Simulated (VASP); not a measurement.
# NaI (P1) in VASP: notebook

The runs below take NaI through single point, with PBEsol.

All numbers are computed with VASP 6.6.1; they aren't measurements. Logs are shortened: lines on timing, memory, paths and dates and some standing lists are left out, and cuts for length are marked.

## (1) The cell of the first run

The typed cell holds 16 atoms: a = 9.135 Å, b = 9.135 Å, c = 9.135 Å, α = 60.00°, β = 60.00°, γ = 60.00°.

## (2) Single point, PBEsol

Input file INCAR:

```
SYSTEM = NaI
PREC = Accurate ; ENCUT = 520
EDIFF = 1E-6 ; ISMEAR = -1
SIGMA = 0.112 ; LREAL = Auto
LASPH = .TRUE. ; NELM = 100
ALGO = Normal ; ISIF = 2
LWAVE = .FALSE. ; LCHARG = .FALSE.
GGA = PS ; NBANDS = 70
```

Input file KPOINTS:

```
regular mesh
0
G
  2 2 2
  0 0 0
```

Input file POSCAR:

```
NaI
1.0
    0.0000000000      6.4592560660      6.4592560660
    6.4592560660      0.0000000000      6.4592560660
    6.4592560660      6.4592560660      0.0000000000
Na I
8 8
Direct
   -0.0048432822     -0.0097892078      0.0088511741
   -0.0222980013     -0.0138631290      0.5155588300
    0.0194184127      0.4972305583     -0.0249746253
   -0.0192631317      0.4826177300      0.5194855980
    0.5092036864     -0.0139856663      0.0046265390
    0.5240814059     -0.0356169499      0.5208678779
    0.4908557530      0.5307379000     -0.0070373429
    0.5327018259      0.4776109615      0.5098897561
    0.2522259504      0.2424686348      0.2592959596
    0.2516036651      0.2440393265      0.7559264488
    0.2483269720      0.7459211170      0.2516182179
    0.2513102877      0.7538308515      0.7374764913
    0.7481901090      0.2571299981      0.2492021501
    0.7474179612      0.2620159323      0.7480124570
    0.7508850014      0.7613905456      0.2450117295
    0.7462236287      0.7542014824      0.7461553545
```

Potentials or basis: VASP PAW PBE potentials, release 64 (Na_pv, I).

On the command line:

```bash
cat potpaw_PBE.64/Na_pv/POTCAR potpaw_PBE.64/I/POTCAR > POTCAR
mpirun -np 1 vasp_std > vasp.out
```

OUTCAR:

```text
SYSTEM = NaI
   PREC = Accurate
   ENCUT = 520
   EDIFF = 1E-6
   ISMEAR = -1
   LREAL = Auto
   LASPH = .TRUE.
   NELM = 100
   ISIF = 2
   GGA = PS

 ion  position               nearest neighbor table
   1  0.995  0.990  0.009-  15 3.06
   2  0.978  0.986  0.516-  16 2.99
   3  0.019  0.497  0.975-  10 3.05  12 3.16
   4  0.981  0.483  0.519-  14 2.93
   5  0.509  0.986  0.005-  15 3.12  16 3.17
   6  0.524  0.964  0.521-  16 2.89  15 3.11  12 3.14
   7  0.491  0.531  0.993-  11 3.07  16 3.10
   8  0.533  0.478  0.510-  14 2.93  13 3.12
   9  0.252  0.242  0.259-
  10  0.252  0.244  0.756-   3 3.05
  11  0.248  0.746  0.252-   7 3.07
  12  0.251  0.754  0.737-   6 3.14   3 3.16
  13  0.748  0.257  0.249-   8 3.12
  14  0.747  0.262  0.748-   8 2.93   4 2.93
  15  0.751  0.761  0.245-   1 3.06   6 3.11   5 3.12
  16  0.746  0.754  0.746-   6 2.89   2 2.99   7 3.10   5 3.17

  LATTYP: Found a face centered cubic cell.
 ALAT       =    12.9185121320

  Lattice vectors:

 A1 = (   0.0000000000,   6.4592560660,   6.4592560660)
 A2 = (   6.4592560660,   0.0000000000,   6.4592560660)
 A3 = (   6.4592560660,   6.4592560660,   0.0000000000)

Analysis of symmetry for initial positions (statically):
=====================================================================
 Subroutine PRICEL returns:
 Original cell was already a primitive cell.

 Routine SETGRP: Setting up the symmetry group for a
 face centered cubic supercell.

 Subroutine GETGRP returns: Found  1 space group operations
 (whereof  1 operations were pure point group operations)
 out of a pool of 48 trial point group operations.

The static configuration has the point symmetry C_1 .

Analysis of symmetry for dynamics (positions and initial velocities):
=====================================================================
 Subroutine PRICEL returns:
 Original cell was already a primitive cell.

 Routine SETGRP: Setting up the symmetry group for a
 face centered cubic supercell.

 Subroutine GETGRP returns: Found  1 space group operations
 (whereof  1 operations were pure point group operations)
 out of a pool of 48 trial point group operations.

The dynamic configuration has the point symmetry C_1 .

 Subroutine INISYM returns: Found  1 space group operations
 (whereof  1 operations are pure point group operations),
 and found     1 'primitive' translations

----------------------------------------------------------------------------------------

                                     Primitive cell

  volume of cell :     538.9860

  direct lattice vectors                    reciprocal lattice vectors
     0.000000000  6.459256066  6.459256066    -0.077408295  0.077408295  0.077408295
     6.459256066  0.000000000  6.459256066     0.077408295 -0.077408295  0.077408295
     6.459256066  6.459256066  0.000000000     0.077408295  0.077408295 -0.077408295

  length of vectors
     9.134767531  9.134767531  9.134767531     0.134075100  0.134075100  0.134075100

  position of ions in fractional coordinates (direct lattice)
     0.995156718  0.990210792  0.008851174
     0.977701999  0.986136871  0.515558830
     0.019418413  0.497230558  0.975025375
     0.980736868  0.482617730  0.519485598
     0.509203686  0.986014334  0.004626539
     0.524081406  0.964383050  0.520867878
[... 8 lines left out ...]
     0.750885001  0.761390546  0.245011729
     0.746223629  0.754201482  0.746155354

  ion indices of the primitive-cell ions
   primitive index   ion index
                 1           1
                 2           2
                 3           3
                 4           4
                 5           5
                 6           6
[... 8 lines left out ...]
                15          15
                16          16

----------------------------------------------------------------------------------------

 KPOINTS: regular mesh

Automatic generation of k-mesh.
 Grid dimensions read from file:
 generate k-points for:    2    2    2

 Generating k-lattice:

  Cartesian coordinates                     Fractional coordinates (reciprocal lattice)
    -0.038704148  0.038704148  0.038704148     0.500000000  0.000000000  0.000000000
     0.038704148 -0.038704148  0.038704148     0.000000000  0.500000000  0.000000000
     0.038704148  0.038704148 -0.038704148     0.000000000  0.000000000  0.500000000

  Length of vectors
     0.067037550  0.067037550  0.067037550

  Shift w.r.t. Gamma in fractional coordinates (k-lattice)
     0.000000000  0.000000000  0.000000000

 Subroutine IBZKPT returns following result:
 ===========================================

 Found      8 irreducible k-points:

 Following reciprocal coordinates:
            Coordinates               Weight
  0.000000  0.000000  0.000000      1.000000
  0.500000  0.000000  0.000000      1.000000
  0.000000  0.500000  0.000000      1.000000
  0.000000  0.000000  0.500000      1.000000
  0.500000  0.500000  0.500000      1.000000
[... 65 lines left out ...]
  free energy    TOTEN  =       -44.93381131 eV

  energy without entropy =      -44.93381040  energy(sigma->0) =      -44.93381085

 E-fermi :   2.7129     XC(G=0):  -7.8610

 val. band max:        0.9598291371   @ k =   0.0000   0.0000   0.0000
 cond. band min:       4.2605612974   @ k =   0.0000   0.0000   0.0000
 fundamental gap:      3.3007321603
 Fermi energy:         2.7129499586

 k-point     1 :       0.0000    0.0000    0.0000
  band No.  band energies     occupation
      1     -21.5328      2.00000
      2     -21.5312      2.00000
      3     -21.5293      2.00000
      4     -21.5277      2.00000
      5     -21.5260      2.00000
      6     -21.5228      2.00000
[... 60 lines left out ...]
     67       6.3318      0.00000
     68       8.0581      0.00000

 k-point     2 :       0.5000    0.0000    0.0000
  band No.  band energies     occupation
      1     -21.5327      2.00000
      2     -21.5312      2.00000
      3     -21.5292      2.00000
      4     -21.5276      2.00000
      5     -21.5259      2.00000
      6     -21.5227      2.00000
[... 60 lines left out ...]
     67       7.3240      0.00000
     68       7.3464      0.00000

 k-point     3 :       0.0000    0.5000    0.0000
  band No.  band energies     occupation
      1     -21.5326      2.00000
      2     -21.5311      2.00000
      3     -21.5289      2.00000
      4     -21.5281      2.00000
      5     -21.5260      2.00000
      6     -21.5229      2.00000
[... 60 lines left out ...]
     67       7.2997      0.00000
     68       7.3839      0.00000

 k-point     4 :       0.0000    0.0000    0.5000
  band No.  band energies     occupation
      1     -21.5327      2.00000
      2     -21.5311      2.00000
      3     -21.5289      2.00000
      4     -21.5280      2.00000
      5     -21.5259      2.00000
      6     -21.5230      2.00000
[... 60 lines left out ...]
     67       7.3229      0.00000
     68       7.4181      0.00000

 k-point     5 :       0.5000    0.5000    0.5000
  band No.  band energies     occupation
      1     -21.5328      2.00000
      2     -21.5312      2.00000
      3     -21.5293      2.00000
      4     -21.5276      2.00000
      5     -21.5260      2.00000
      6     -21.5228      2.00000
[... 60 lines left out ...]
     67       7.2868      0.00000
     68       7.4444      0.00000

 k-point     6 :       0.5000    0.5000    0.0000
  band No.  band energies     occupation
      1     -21.5326      2.00000
      2     -21.5311      2.00000
      3     -21.5288      2.00000
      4     -21.5280      2.00000
      5     -21.5259      2.00000
      6     -21.5229      2.00000
[... 60 lines left out ...]
     67       7.5277      0.00000
     68       7.5408      0.00000

 k-point     7 :       0.0000    0.5000    0.5000
  band No.  band energies     occupation
      1     -21.5327      2.00000
      2     -21.5311      2.00000
      3     -21.5292      2.00000
      4     -21.5276      2.00000
      5     -21.5258      2.00000
      6     -21.5228      2.00000
[... 60 lines left out ...]
     67       7.5065      0.00000
     68       7.5283      0.00000

 k-point     8 :       0.5000    0.0000    0.5000
  band No.  band energies     occupation
      1     -21.5325      2.00000
      2     -21.5311      2.00000
      3     -21.5289      2.00000
      4     -21.5281      2.00000
      5     -21.5260      2.00000
      6     -21.5229      2.00000
[... 60 lines left out ...]
     67       7.5231      0.00000
     68       7.5441      0.00000
 [bands above 68 left out]

------------------------ aborting loop because EDIFF is reached ----------------------------------------

  FORCE on cell =-STRESS in cart. coord.  units (eV):
  Direction    XX          YY          ZZ          XY          YZ          ZX
  --------------------------------------------------------------------------------------
  -------------------------------------------------------------------------------------
  Total       -0.6591429      0.3308631      0.1946299      0.1300911      0.1196476      0.0350146
  in kB       -1.9593530      0.9835159      0.5785525      0.3867059      0.3556616      0.1040837
  external PRESSURE =      -0.1324282 kB  Pullay stress =       0.0000000 kB

 VOLUME and BASIS-vectors are now :
 -----------------------------------------------------------------------------
  energy-cutoff  :      520.00
  volume of cell :      538.99
      direct lattice vectors                 reciprocal lattice vectors
     0.000000000  6.459256066  6.459256066    -0.077408295  0.077408295  0.077408295
     6.459256066  0.000000000  6.459256066     0.077408295 -0.077408295  0.077408295
     6.459256066  6.459256066  0.000000000     0.077408295  0.077408295 -0.077408295

 POSITION                                       TOTAL-FORCE (eV/Angst)
 -----------------------------------------------------------------------------------
      6.45320      6.48514     12.82400         0.032758      0.035126      0.191066
      9.69984      9.64535     12.68494        -0.063690     -0.018881      0.450079
      9.50968      6.42337      3.33717         0.154247      0.203379     -0.114557
      6.47284      9.69032      9.45218        -0.192061      0.063126      0.438309
      6.39880      3.31896      9.65800         0.240135     -0.112295     -0.051021
      9.59362      6.74960      9.61437         0.134188     -0.631195      0.120345
[... 8 lines left out ...]
      6.50061      6.43275      9.76818        -0.170326      0.081765     -0.140757
      9.69119      9.63966      9.69163        -0.004562      0.408426     -0.088323
 -----------------------------------------------------------------------------------
    total drift:                                0.002464      0.000284     -0.002362

  FREE ENERGIE OF THE ION-ELECTRON SYSTEM (eV)
  ---------------------------------------------------
  free  energy   TOTEN  =       -44.9338113092 eV

  energy  without entropy=      -44.9338103969  energy(sigma->0) =      -44.93381085
```

It took 6 min on 1 thread of AMD EPYC 9R45 (Zen 5), shared host; peak memory 0.71 GiB.

What came out:

```
Free energy            : -44.9338 eV
Pressure               : 0.0 GPa
Largest force          : 0.656 eV/Å
Band gap on the k mesh : 3.30 eV
```

Forces on the atoms (eV/Å):
```
Na   0.033  0.035  0.191
Na  -0.064 -0.019  0.450
Na   0.154  0.203 -0.115
Na  -0.192  0.063  0.438
Na   0.240 -0.112 -0.051
Na   0.134 -0.631  0.120
Na  -0.089  0.104 -0.324
Na   0.036 -0.459 -0.072
I   -0.018 -0.071  0.024
I   -0.134  0.001  0.009
I    0.105  0.047 -0.032
I    0.037  0.038 -0.064
I   -0.078 -0.007  0.001
I    0.011  0.317 -0.348
I   -0.170  0.082 -0.141
I   -0.005  0.408 -0.088
```

Levels at points of the mesh, in eV from the valence-band top:
```tsv
k point	band 54	band 55	band 56	band 57	band 58	band 59
(0.00, 0.00, 0.00)	-0.09	-0.04	0.00	3.30	4.24	4.25
(0.50, 0.00, 0.00)	-0.43	-0.12	-0.09	4.46	4.72	5.02
(0.00, 0.50, 0.00)	-0.37	-0.16	-0.09	4.49	4.68	5.07
(0.00, 0.00, 0.50)	-0.43	-0.13	-0.07	4.45	4.72	5.03
(0.50, 0.50, 0.50)	-0.26	-0.22	-0.18	4.56	4.58	5.13
(0.50, 0.50, 0.00)	-0.38	-0.30	-0.22	4.98	5.00	5.58
(0.00, 0.50, 0.50)	-0.36	-0.27	-0.18	4.98	5.01	5.58
(0.50, 0.00, 0.50)	-0.40	-0.33	-0.19	4.97	5.01	5.58
```

Caveat: the k points lie up to 0.42 Å⁻¹ apart; the atoms stand as in a frame of molecular dynamics; the PAW data sets were made with another functional, which shifts forces and pressure a little; spin-orbit coupling is left out, which moves the levels of the heavy elements.

## (3) Single point, PBEsol

Input file INCAR:

```
SYSTEM = NaI
  PREC = Accurate
  ENCUT = 520
  EDIFF = 1E-6
  ISMEAR = -1
  SIGMA = 0.112
  LREAL = Auto
  LASPH = .True.
  NELM = 60
  ALGO = Normal
  ISIF = 2
  LWAVE = .False.
  LCHARG = .True.
  GGA = PS
  LELF = .True.
  LVHAR = .True.
  NBANDS = 70
```

Input file KPOINTS:

```
regular mesh
0
Gamma
  2 2 2
  0 0 0
```

Input file POSCAR:

```
NaI
1.0
    0.0000000000      6.4592560660      6.4592560660
    6.4592560660      0.0000000000      6.4592560660
    6.4592560660      6.4592560660      0.0000000000
Na I
8 8
Direct
   -0.0176419697     -0.0160626857      0.0148690498
   -0.0326264353     -0.0317339176      0.5279732627
    0.0351031137      0.4852212032     -0.0435918621
   -0.0295329676      0.4700691487      0.5270882537
    0.5067521657     -0.0212928546      0.0114211295
    0.5259190788     -0.0502457244      0.5270148706
    0.4924514476      0.5295673318     -0.0014083665
    0.5708727851      0.4499481783      0.5121694304
    0.2542736320      0.2313223821      0.2727463476
    0.2537238009      0.2381998769      0.7548587562
    0.2519070282      0.7376112591      0.2562065946
    0.2493555734      0.7577828546      0.7266506316
    0.7500623834      0.2631460934      0.2490797676
    0.7366923453      0.2699336398      0.7522750995
    0.7569867102      0.7707088787      0.2426483768
    0.7444028307      0.7610686819      0.7440123833
```

Potentials or basis: VASP PAW PBE potentials, release 64 (Na_pv, I).

On the command line:

```bash
cat potpaw_PBE.64/Na_pv/POTCAR potpaw_PBE.64/I/POTCAR > POTCAR
mpirun -np 1 vasp_std > vasp.out
```

Run time: 5.3 min. Hardware: 1 thread of AMD EPYC 9R45 (Zen 5), shared host; peak memory 0.71 GiB.

It converged, with:

* Free energy: -44.2007 eV
* Pressure: 0.7 GPa
* Largest force: 1.426 eV/Å
* Band gap on the k mesh: 3.16 eV

Forces on the atoms (eV/Å):
```
Na  -0.013  0.140  0.633
Na  -0.124 -0.033  0.977
Na   0.376  0.242 -0.082
Na  -0.226  0.130  0.823
Na   0.306 -0.122 -0.104
Na   0.218 -0.826  0.146
Na  -0.069  0.035 -0.356
Na   0.132 -1.419 -0.065
I   -0.051 -0.176  0.068
I   -0.305  0.024 -0.030
I    0.137 -0.038 -0.027
I    0.053  0.197 -0.180
I   -0.290 -0.008  0.001
I    0.151  1.191 -0.662
I   -0.266  0.081 -0.567
I   -0.027  0.582 -0.575
```

Stress tensor (GPa, compression positive):
```
0.21 0.21 0.00
0.21 0.83 0.05
0.00 0.05 0.92
```

Levels at points of the mesh, in eV from the valence-band top:
```tsv
k point	band 54	band 55	band 56	band 57	band 58	band 59
(0.00, 0.00, 0.00)	-0.16	-0.04	0.00	3.16	4.12	4.16
(0.50, 0.00, 0.00)	-0.44	-0.12	-0.05	4.23	4.64	4.77
(0.00, 0.50, 0.00)	-0.34	-0.22	-0.13	4.36	4.52	4.93
(0.00, 0.00, 0.50)	-0.46	-0.15	-0.07	4.26	4.63	4.84
(0.50, 0.50, 0.50)	-0.30	-0.25	-0.17	4.40	4.42	4.97
(0.50, 0.50, 0.00)	-0.37	-0.33	-0.23	4.81	4.85	5.38
(0.00, 0.50, 0.50)	-0.33	-0.22	-0.20	4.83	4.86	5.34
(0.50, 0.00, 0.50)	-0.45	-0.40	-0.14	4.80	4.89	5.41
```

Caveat: the k points lie up to 0.42 Å⁻¹ apart; the atoms stand as in a frame of molecular dynamics; the PAW data sets were made with another functional, which shifts forces and pressure a little; spin-orbit coupling is left out, which moves the levels of the heavy elements.

## (4) Single point, PBEsol

Input file INCAR:

```
ALGO = Normal ; EDIFF = 1E-7
ENCUT = 520 ; GGA = PS
ISIF = 2 ; ISMEAR = -1
LASPH = T ; LCHARG = F
LREAL = Auto ; LWAVE = F
NBANDS = 70 ; NELM = 60
PREC = Accurate ; SIGMA = 0.112
```

Input file KPOINTS:

```
k-points
0
Gamma
  2 2 2
```

Input file POSCAR:

```
NaI
1.0
    0.0000000000      6.4592560660      6.4592560660
    6.4592560660      0.0000000000      6.4592560660
    6.4592560660      6.4592560660      0.0000000000
Na I
8 8
Direct
   -0.0215432704     -0.0168235318      0.0183819156
   -0.0187914055     -0.0447343312      0.5226423083
    0.0476332718      0.4664720626     -0.0538281029
   -0.0386235655      0.4846357642      0.5186870540
    0.4945155398     -0.0280968115      0.0305330053
    0.5102075171     -0.0483233668      0.5252425303
    0.5050551436      0.5076882642      0.0143226246
    0.5855068233      0.4425522801      0.5121263914
    0.2582250158      0.2182749044      0.2836081247
    0.2515658898      0.2331897798      0.7561815866
    0.2581275588      0.7283074013      0.2582631781
    0.2414074445      0.7648109085      0.7151918817
    0.7558753593      0.2680972054      0.2459390809
    0.7268166724      0.2687413198      0.7685962515
    0.7643391049      0.7746079345      0.2419643971
    0.7442544390      0.7613612078      0.7443725641
```

On the command line:

```bash
cat potpaw_PBE.64/Na_pv/POTCAR potpaw_PBE.64/I/POTCAR > POTCAR
mpirun -np 1 vasp_std > vasp.out
```

Run time: 5.7 min. Hardware: 1 thread of AMD EPYC 9R45 (Zen 5), shared host; peak memory 0.73 GiB.

Results (log left out):

```
Free energy            : -43.9908 eV
Pressure               : 1.0 GPa
Largest force          : 1.494 eV/Å
Band gap on the k mesh : 3.21 eV
```

Forces in eV/Å, atoms in the order of the input:
```
Na  -0.083  0.119  0.968
Na  -0.069 -0.206  0.844
Na   0.836  0.151  0.048
Na  -0.209  0.249  0.532
Na   0.157 -0.134  0.010
Na   0.255 -0.418  0.217
Na  -0.034 -0.097 -0.252
Na   0.144 -1.487 -0.039
I    0.009 -0.320  0.130
I   -0.725  0.050 -0.052
I    0.108 -0.087 -0.082
I    0.060  0.512 -0.347
I   -0.351  0.102 -0.032
I    0.127  1.226 -0.414
I   -0.264  0.037 -0.928
I    0.038  0.303 -0.604
```

Stress tensor (GPa, compression positive):
```
 0.75  0.26 -0.02
 0.26  1.04 -0.01
-0.02 -0.01  1.09
```

Levels at points of the mesh, in eV from the valence-band top:
| k point | band 54 | band 55 | band 56 | band 57 | band 58 | band 59 |
| --- | --- | --- | --- | --- | --- | --- |
| (0.00, 0.00, 0.00) | -0.21 | -0.09 | 0.00 | 3.21 | 4.17 | 4.27 |
| (0.50, 0.00, 0.00) | -0.43 | -0.15 | -0.03 | 4.29 | 4.64 | 4.82 |
| (0.00, 0.50, 0.00) | -0.32 | -0.20 | -0.17 | 4.46 | 4.54 | 4.98 |
| (0.00, 0.00, 0.50) | -0.40 | -0.21 | -0.13 | 4.38 | 4.61 | 4.94 |
| (0.50, 0.50, 0.50) | -0.33 | -0.25 | -0.11 | 4.44 | 4.47 | 5.00 |
| (0.50, 0.50, 0.00) | -0.37 | -0.34 | -0.21 | 4.85 | 4.88 | 5.39 |
| (0.00, 0.50, 0.50) | -0.35 | -0.26 | -0.15 | 4.83 | 4.90 | 5.34 |
| (0.50, 0.00, 0.50) | -0.41 | -0.38 | -0.18 | 4.85 | 4.93 | 5.44 |

Caveat: the k points lie up to 0.42 Å⁻¹ apart; the atoms stand as in a frame of molecular dynamics; the PAW data sets were made with another functional, which shifts forces and pressure a little; spin-orbit coupling is left out, which moves the levels of the heavy elements.

## (5) Overview

```tsv
cell	gap on the mesh (eV)	pressure (GPa)	largest force (eV/Å)
as given, atomic positions A	3.30	0.0	0.66
as given, atomic positions B	3.16	0.7	1.43
as given, atomic positions C	3.21	1.0	1.49
```

Alike in all rows: task single point; level PBEsol; potentials or basis VASP PAW PBE potentials, release 64 (Na_pv, I); no spin polarisation; k mesh 2 × 2 × 2; cutoff (eV) 520; smearing fermi-dirac 0.112 eV.

Caveats: all runs use coarse meshes; the atoms stand as in a frame of molecular dynamics; the PAW data sets were made with another functional, which shifts forces and pressure a little; spin-orbit coupling is left out, which moves the levels of the heavy elements.

Total energies depend on the potentials used, so only differences within one code and one set of settings carry meaning.
